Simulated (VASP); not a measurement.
# H2SeBr (P4/mmm) in VASP: a series of runs

Runs on H2SeBr. Level: PBE+D3(BJ). Tasks: relaxation of cell and atoms, single point.

All numbers are computed with VASP 6.6.1; they aren't measurements. Logs are shortened: lines on timing, memory, paths and dates and some standing lists are left out, and cuts for length are marked.

**1. The cell of the first run**

Symmetry: P4/mmm, No. 123, tetragonal system. The conventional cell has a = 4.364 Å, b = 4.364 Å, c = 3.652 Å, α = 90.00°, β = 90.00°, γ = 90.00°. Within 2.9 Å of H (site symmetry mmm) lie 2 Se at 2.18 Å and 4 Br at 2.85 Å. Se (site symmetry 4/mmm) has 4 H at 2.18 Å within 2.9 Å. Br (site symmetry 4/mmm) has 8 H at 2.85 Å and 8 Se at 3.59 Å and 2 Br at 3.65 Å within 3.7 Å.

The cell was generated, and may not be a known phase.

**2. Relaxation of cell and atoms, PBE+D3(BJ)**

The input, INCAR:

```
SYSTEM = H2SeBr
  PREC = Accurate
  ENCUT = 500
  EDIFF = 1E-7
  ISMEAR = 0
  SIGMA = 0.1
  LREAL = .False.
  LASPH = .True.
  NELM = 120
  ALGO = Normal
  ISIF = 3
  LWAVE = .False.
  LCHARG = .False.
  GGA = PE
  IVDW = 12
  IBRION = 2
  NSW = 90
  EDIFFG = -0.04
  GGA_COMPAT = .False.
  NELMIN = 4
```

The input, KPOINTS:

```
Automatic mesh
0
Gamma
  4 4 6
  0 0 0
```

The input, POSCAR:

```
H2SeBr
1.0
    4.3641121900      0.0000000000      0.0000000000
    0.0000000000      4.3641121900      0.0000000000
    0.0000000000      0.0000000000      3.6519719900
H Se Br
2 1 1
Direct
    0.5000000000      0.0000000000      0.0000000000
    0.0000000000      0.5000000000      0.0000000000
    0.0000000000      0.0000000000      0.0000000000
    0.5000000000      0.5000000000      0.5000000000
```

Potentials or basis: VASP PAW PBE potentials, release 64 (H, Se, Br).

The run is started by

```bash
cat potpaw_PBE.64/H/POTCAR potpaw_PBE.64/Se/POTCAR potpaw_PBE.64/Br/POTCAR > POTCAR
mpirun -np 1 vasp_std > vasp.out
```

OUTCAR:

```text
SYSTEM = H2SeBr
   PREC = Accurate
   ENCUT = 500
   EDIFF = 1E-7
   ISMEAR = 0
   LREAL = .False.
   LASPH = .True.
   NELM = 120
   ISIF = 3
   GGA = PE
   IVDW = 12
   IBRION = 2
   NSW = 90
   EDIFFG = -0.04
   NELMIN = 4
 IVDW          = 12

 ion  position               nearest neighbor table
   1  0.500  0.000  0.000-
   2  0.000  0.500  0.000-
   3  0.000  0.000  0.000-
   4  0.500  0.500  0.500-

  LATTYP: Found a simple tetragonal cell.
 ALAT       =     4.3641121900
 C/A-ratio  =     0.8368189980

  Lattice vectors:

 A1 = (   4.3641121900,   0.0000000000,   0.0000000000)
 A2 = (   0.0000000000,   4.3641121900,   0.0000000000)
 A3 = (   0.0000000000,   0.0000000000,   3.6519719900)

Analysis of symmetry for initial positions (statically):
=====================================================================
 Subroutine PRICEL returns:
 Original cell was already a primitive cell.

 Routine SETGRP: Setting up the symmetry group for a
 simple tetragonal supercell.

 Subroutine GETGRP returns: Found 16 space group operations
 (whereof 16 operations were pure point group operations)
 out of a pool of 16 trial point group operations.

The static configuration has the point symmetry D_4h.

Analysis of symmetry for dynamics (positions and initial velocities):
=====================================================================
 Subroutine PRICEL returns:
 Original cell was already a primitive cell.

 Routine SETGRP: Setting up the symmetry group for a
 simple tetragonal supercell.

 Subroutine GETGRP returns: Found 16 space group operations
 (whereof 16 operations were pure point group operations)
 out of a pool of 16 trial point group operations.

The dynamic configuration has the point symmetry D_4h.

 Subroutine INISYM returns: Found 16 space group operations
 (whereof 16 operations are pure point group operations),
 and found     1 'primitive' translations

----------------------------------------------------------------------------------------

                                     Primitive cell

  volume of cell :      69.5535
[... 72 lines left out ...]
  0.500000  0.250000  0.500000      4.000000
  0.500000  0.500000  0.500000      1.000000
   k-points           NKPTS =     24   k-points in BZ     NKDIM =     24   number of bands    NBANDS=     11
   number of dos      NEDOS =    301   number of ions     NIONS =      4
   total plane-waves  NPLWV =  28672
   dimension x,y,z NGX =    32 NGY =   32 NGZ =   28
   dimension x,y,z NGXF=    64 NGYF=   64 NGZF=   56
   ions per type =               2   1   1
   NGX,Y,Z   is equivalent  to a cutoff of  12.19, 12.19, 12.75 a.u.
   NGXF,Y,Z  is equivalent  to a cutoff of  24.38, 24.38, 25.49 a.u.
 SYSTEM =  H2SeBr
   PREC   = accura    normal or accurate (medium, high low for compatibility)
   ISTART =      0    job   : 0-new  1-cont  2-samecut
   ICHARG =      2    charge: 1-file 2-atom 10-const
   ISPIN  =      1    spin polarized calculation?
   LNONCOLLINEAR =      F non collinear calculations
   LSORBIT =      F    spin-orbit coupling
   LASPH  =      T    aspherical Exc in radial PAW
   ENCUT  =  500.0 eV  36.75 Ry    6.06 a.u.   7.96  7.96  6.66*2*pi/ulx,y,z
   NELM   =    120;   NELMIN=  4; NELMDL= -5     # of ELM steps
   EDIFF  = 0.1E-06   stopping-criterion for ELM
   LREAL  =      F    real-space projection
   EDIFFG = -.4E-01   stopping-criterion for IOM
   NSW    =     90    number of steps for IOM
   IBRION =      2    ionic relax: 0-MD 1-quasi-New 2-CG
   NFREE  =      1    steps in history (QN), initial steepest desc. (CG)
   ISIF   =      3    stress and relaxation
   ISYM   =      2    0-nonsym 1-usesym 2-fastsym
   POTIM  = 0.5000    time-step for ionic-motion
   TEBEG  =    0.0;   TEEND  =   0.0 temperature during run
   PSTRESS=    0.0 pullay stress
   NELECT =      15.0000    total number of electrons
   NUPDOWN=      -1.0000    fix difference up-down
   EMIN   =  10.00;   EMAX   =-10.00  energy-range for DOS
   EFERMI =   0.00;   METHOD = LEGACY
   ISMEAR =     0;   SIGMA  =   0.10  broadening in eV -4-tet -1-fermi 0-gaus
   EFERMI_NEDOS =   21; number of points for ismear=-14 and -15
   IALGO  =     38    algorithm
   IMIX   =      4    mixing-type and parameters
     AMIX     =   0.40;   BMIX     =  1.00
     AMIX_MAG =   1.60;   BMIX_MAG =  1.00
  volume/ion in A,a.u.               =      17.39       117.34
  Fermi-wavevector in a.u.,A,eV,Ry     =   0.981745  1.855230 13.113620  0.963824
  Thomas-Fermi vector in A             =   2.112775
   LORBIT       =      0    0 simple, 1 ext, 2 COOP (PROOUT), +10 PAW based schemes
   GGA     = PE    functional components
   LHFCALC =     F    Hartree Fock is set to
   AEXX    =    0.0000 exact exchange contribution
   IVDW    =    12    specifies the selected vdW correction
   LEPSILON=     F    determine dielectric tensor
   LRPA    =     F    only Hartree local field effects (RPA)
 conjugate gradient relaxation of ions
 non-spin polarized calculation
 Gauss-broadening in eV      SIGMA  =   0.10
  energy-cutoff  :      500.00
  volume of cell :       69.55
 maximum number of plane-waves:      1784
 NGX is ok and might be reduce to    32
   NGX = 15   NGY = 15   NGZ = 13

--------------------------------------- Ionic step        1  -------------------------------------------

 number of electron      15.0000003 magnetization

 Free energy of the ion-electron system (eV)
  ---------------------------------------------------
  ext. energy  EPLUGINS =         0.00000000
  ---------------------------------------------------
  free energy    TOTEN  =        -8.59068442 eV

  energy without entropy =       -8.58004013  energy(sigma->0) =       -8.58536227

------------------------ aborting loop because EDIFF is reached ----------------------------------------

 Edisp (eV)   -0.74066

 E8    (eV) :    -0.2681
[... 789 lines left out ...]
 k-point    24 :       0.5000    0.5000    0.5000
  band No.  band energies     occupation
      1     -10.4091      2.00000
      2      -8.8856      2.00000
      3      -4.0208      2.00000
      4      -4.0208      2.00000
      5       0.0312      2.00000
      6       0.0312      2.00000
      7       0.4052      2.00000
      8       1.4947      2.00000
      9      11.9066      0.00000
     10      14.7806      0.00000
     11      14.9001      0.00000

[... ionic steps 4 to 12 ...]

--------------------------------------- Ionic step       13  -------------------------------------------

 number of electron      15.0000003 magnetization

------------------------ aborting loop because EDIFF is reached ----------------------------------------
[... 79 lines left out ...]
--------------------------------------- Ionic step       15  -------------------------------------------

 number of electron      15.0000001 magnetization

 Free energy of the ion-electron system (eV)
  ---------------------------------------------------
  ext. energy  EPLUGINS =         0.00000000
  ---------------------------------------------------
  free energy    TOTEN  =        -9.81288195 eV

  energy without entropy =       -9.79607844  energy(sigma->0) =       -9.80448020

 E-fermi :   2.4880     XC(G=0):  -9.6078

 val. band max:        2.4481461646   @ k =   0.2500   0.2500   0.1667
 cond. band min:       2.5128193721   @ k =   0.2500   0.0000   0.1667
 fundamental gap:      0.0646732075
 Fermi energy:         2.4880020698
[... 369 lines left out ...]
  FREE ENERGIE OF THE ION-ELECTRON SYSTEM (eV)
  ---------------------------------------------------
  free  energy   TOTEN  =       -10.6093636824 eV

  energy  without entropy=      -10.5925601740  energy(sigma->0) =      -10.60096193

 reached required accuracy - stopping structural energy minimisation
```

CONTCAR:

```text
H2SeBr
   1.00000000000000
     3.5700564693152232   -0.0000000000000000    0.0000000000000000
    -0.0000000000000000    3.5700564693152232   -0.0000000000000000
     0.0000000000000000   -0.0000000000000000    4.3939005887719409
  H               Se              Br
     2     1     1
Direct
     0.5000000000000000    0.0000000000000000    0.0000000000000000
     0.0000000000000000    0.5000000000000000    0.0000000000000000
     0.0000000000000000    0.0000000000000000    0.0000000000000000
     0.5000000000000000    0.5000000000000000    0.5000000000000000

  0.00000000E+00  0.00000000E+00  0.00000000E+00
  0.00000000E+00  0.00000000E+00  0.00000000E+00
  0.00000000E+00  0.00000000E+00  0.00000000E+00
  0.00000000E+00  0.00000000E+00  0.00000000E+00
```

It took 2.8 min on 1 thread of Intel Xeon 8481C, shared host; peak memory 0.2 GiB.

Results:

```yaml
Free_energy: -10.6094 eV
Relaxed_volume: 14.00 Å³/atom
Relaxed_cell: a = 3.570 Å, b = 3.570 Å, c = 4.394 Å, α = 90.00°, β = 90.00°, γ = 90.00°
Space_group_after_relaxing_to_0.1_Å: P4/mmm (No. 123)
Energy_gained_by_relaxing: 319.5 meV/atom
Ionic_steps: 15
Pressure_after_relaxing: -0.1 GPa
Band_gap_on_the_k_mesh: zero (an odd number of electrons rules out a gap without spin polarisation)
Dispersion_energy_per_atom: -0.199 eV
```

Step by step:
```tsv
step	energy change (eV)	largest force (eV/Å)	pressure (GPa)	volume (Å³)
1	0.0000	0.0000	-10.16	69.55
2	-0.6503	0.0000	-5.41	58.98
3	-0.8336	0.0000	-1.58	53.40
4	-0.5886	0.0000	16.87	43.21
5	-0.8661	0.0000	0.77	51.18
6	-0.8699	0.0000	1.96	50.24
7	-0.9728	0.0000	1.97	50.55
8	-1.1894	0.0000	3.68	51.04
9	-0.8078	0.0000	13.15	50.23
10	-1.2052	0.0000	5.44	51.04
11	-1.2693	0.0000	1.45	54.92
12	-1.2720	0.0000	0.53	56.06
13	-1.2721	0.0000	0.61	55.96
14	-1.2762	0.0000	0.30	55.98
15	-1.2780	0.0000	-0.05	56.00
```

Final structure:
```xyz
4
Lattice="3.5701 0.0000 0.0000 0.0000 3.5701 0.0000 0.0000 0.0000 4.3939" Properties=species:S:1:pos:R:3 pbc="T T T"
H     1.7850    0.0000    0.0000
H     0.0000    1.7850    0.0000
Se    0.0000    0.0000    0.0000
Br    1.7850    1.7850    2.1969
```

Caveat: the volume moved by over 15 % at a fixed basis, so the end points are rough; an odd number of electrons without spin polarisation forces a metal; a magnetic or distorted state may lie lower.

**3. Single point, PBE+D3(BJ)**

The input, INCAR:

```
SYSTEM = H2SeBr
PREC = Accurate
ENCUT = 500
EDIFF = 1E-6
ISMEAR = 0
SIGMA = 0.1
LREAL = .FALSE.
LASPH = .TRUE.
NELM = 120
ALGO = Normal
ISIF = 2
LWAVE = .FALSE.
LCHARG = .FALSE.
GGA = PE
IVDW = 12
NBANDS = 16
GGA_COMPAT = .FALSE.
```

The input, KPOINTS:

```
regular mesh
0
G
  4 4 6
  0 0 0
```

POSCAR is that of step 2.

Potentials or basis: VASP PAW PBE potentials, release 64 (H, Se, Br).

The run is started by

```bash
cat potpaw_PBE.64/H/POTCAR potpaw_PBE.64/Se/POTCAR potpaw_PBE.64/Br/POTCAR > POTCAR
mpirun -np 1 vasp_std > vasp.out
```

OUTCAR:

```text
SYSTEM = H2SeBr
   PREC = Accurate
   ENCUT = 500
   EDIFF = 1E-6
   ISMEAR = 0
   LREAL = .FALSE.
   LASPH = .TRUE.
   NELM = 120
   ISIF = 2
   GGA = PE
   IVDW = 12
 IVDW          = 12

 ion  position               nearest neighbor table
   1  0.500  0.000  0.000-
   2  0.000  0.500  0.000-
   3  0.000  0.000  0.000-
   4  0.500  0.500  0.500-

  LATTYP: Found a simple tetragonal cell.
 ALAT       =     4.3641121900
 C/A-ratio  =     0.8368189980

  Lattice vectors:

 A1 = (   4.3641121900,   0.0000000000,   0.0000000000)
 A2 = (   0.0000000000,   4.3641121900,   0.0000000000)
 A3 = (   0.0000000000,   0.0000000000,   3.6519719900)

Analysis of symmetry for initial positions (statically):
=====================================================================
 Subroutine PRICEL returns:
 Original cell was already a primitive cell.

 Routine SETGRP: Setting up the symmetry group for a
 simple tetragonal supercell.

 Subroutine GETGRP returns: Found 16 space group operations
 (whereof 16 operations were pure point group operations)
 out of a pool of 16 trial point group operations.

[... 168 lines left out ...]
 val. band max:        0.3978125596   @ k =   0.2500   0.0000   0.3333
 cond. band min:       0.5041101075   @ k =   0.2500   0.2500   0.0000
 fundamental gap:      0.1062975478
 Fermi energy:         0.4331333343

 k-point     1 :       0.0000    0.0000    0.0000
  band No.  band energies     occupation
      1     -13.4565      2.00000
      2     -11.4857      2.00000
      3      -1.9082      2.00000
      4      -1.9082      2.00000
      5      -0.7252      2.00000
      6      -0.3960      2.00000
[... 433 lines left out ...]
      3      -3.6340      2.00000
      4      -3.6340      2.00000
      5      -1.9576      2.00000
      6      -1.5219      2.00000
[... 8 lines left out ...]
     15      13.5114      0.00000
     16      13.8794      0.00000

------------------------ aborting loop because EDIFF is reached ----------------------------------------

 Edisp (eV)   -0.74066

 E8    (eV) :    -0.2681

  FORCE on cell =-STRESS in cart. coord.  units (eV):
  Direction    XX          YY          ZZ          XY          YZ          ZX
  --------------------------------------------------------------------------------------
  -------------------------------------------------------------------------------------
  Total      -5.76313    -5.76313    -1.70564     0.00000    -0.00000    -0.00000
  in kB    -132.75455  -132.75455   -39.28971     0.00000    -0.00000    -0.00000
  external pressure =     -101.60 kB  Pullay stress =        0.00 kB

 VOLUME and BASIS-vectors are now :
 -----------------------------------------------------------------------------
  energy-cutoff  :      500.00
  volume of cell :       69.55
      direct lattice vectors                 reciprocal lattice vectors
     4.364112190  0.000000000  0.000000000     0.229141680  0.000000000  0.000000000
     0.000000000  4.364112190  0.000000000     0.000000000  0.229141680  0.000000000
     0.000000000  0.000000000  3.651971990     0.000000000  0.000000000  0.273824663

 POSITION                                       TOTAL-FORCE (eV/Angst)
 -----------------------------------------------------------------------------------
      2.18206      0.00000      0.00000         0.000000      0.000000      0.000000
      0.00000      2.18206      0.00000         0.000000      0.000000      0.000000
      0.00000      0.00000      0.00000         0.000000      0.000000      0.000000
      2.18206      2.18206      1.82599         0.000000      0.000000      0.000000
 -----------------------------------------------------------------------------------
    total drift:                                0.000000      0.000000     -0.000000

  FREE ENERGIE OF THE ION-ELECTRON SYSTEM (eV)
  ---------------------------------------------------
  free  energy   TOTEN  =        -9.3313446261 eV

  energy  without entropy=       -9.3207038585  energy(sigma->0) =       -9.32602424
```

stdout:

```text
POSCAR found type information on POSCAR H SeBr
 POSCAR found :  3 types and       4 ions
 scaLAPACK will be used
 LDA part: xc-table for (Slater+PW92), standard interpolation
 POSCAR, INCAR and KPOINTS ok, starting setup
 FFT: planning ... GRIDC
 FFT: planning ... GRID_SOFT
 FFT: planning ... GRID
 WAVECAR not read
 entering main loop
```

Run time: 13 s. Hardware: 1 thread of Intel Xeon (Emerald Rapids), shared host; peak memory 0.19 GiB.

What came out:

* Free energy: -9.3313 eV
* Pressure: -10.2 GPa
* Band gap on the k mesh: zero (an odd number of electrons rules out a gap without spin polarisation)
* Dispersion energy per atom: -0.185 eV

Caveat: the stress differs along the axes, from -13 to -4 GPa; an odd number of electrons without spin polarisation forces a metal; a magnetic or distorted state may lie lower.

The gap in the log of VASP goes by the Fermi energy; the results here count the filled bands.